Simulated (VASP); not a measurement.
Here is a VASP 6.6.1 calculation.

File INCAR:

```
SYSTEM = ScGa5
PREC = Accurate
ENCUT = 500
EDIFF = 1E-6
ISMEAR = 0
SIGMA = 0.1
LREAL = .FALSE.
LASPH = .TRUE.
NELM = 120
ALGO = Normal
ISIF = 2
LWAVE = .FALSE.
LCHARG = .TRUE.
GGA = PE
LELF = .TRUE.
LVHAR = .TRUE.
NBANDS = 47
GGA_COMPAT = .FALSE.
```

The input KPOINTS:

```
regular mesh
0
G
  4 4 4
  0 0 0
```

Contents of POSCAR:

```
ScGa5
1.0
    0.0000000000      3.8229786784      3.8229786784
    3.8229786784      0.0000000000      3.8229786784
    3.8229786784      3.8229786784      0.0000000000
Sc Ga
1 5
Direct
    0.5000000000      0.5000000000      0.5000000000
    0.1246042577      0.6261872270      0.1246042577
    0.1246042577      0.1246042577      0.1246042577
    0.6261872270      0.1246042577      0.1246042577
    0.1246042577      0.1246042577      0.6261872270
    0.7500000000      0.7500000000      0.7500000000
```

Potentials or basis: VASP PAW PBE potentials, release 64 (Sc_sv, Ga_d).

Run with:

```console
$ cat potpaw_PBE.64/Sc_sv/POTCAR potpaw_PBE.64/Ga_d/POTCAR > POTCAR
$ mpirun -np 1 vasp_std > vasp.out
```

(1) Estimate the pressure.

(2) What does it give for the band gap on the k mesh?

(3) Predict the largest force.

Results:

(1) 0.1 GPa.

(2) zero (bands 38 and 39 overlap by 1.82 eV).

(3) 0.010 eV/Å.

Cost: the PBE single point behind this (6 atoms in its input) took 69 s of wall time on one MPI rank of Intel Xeon 8481C. The host was shared with other jobs.
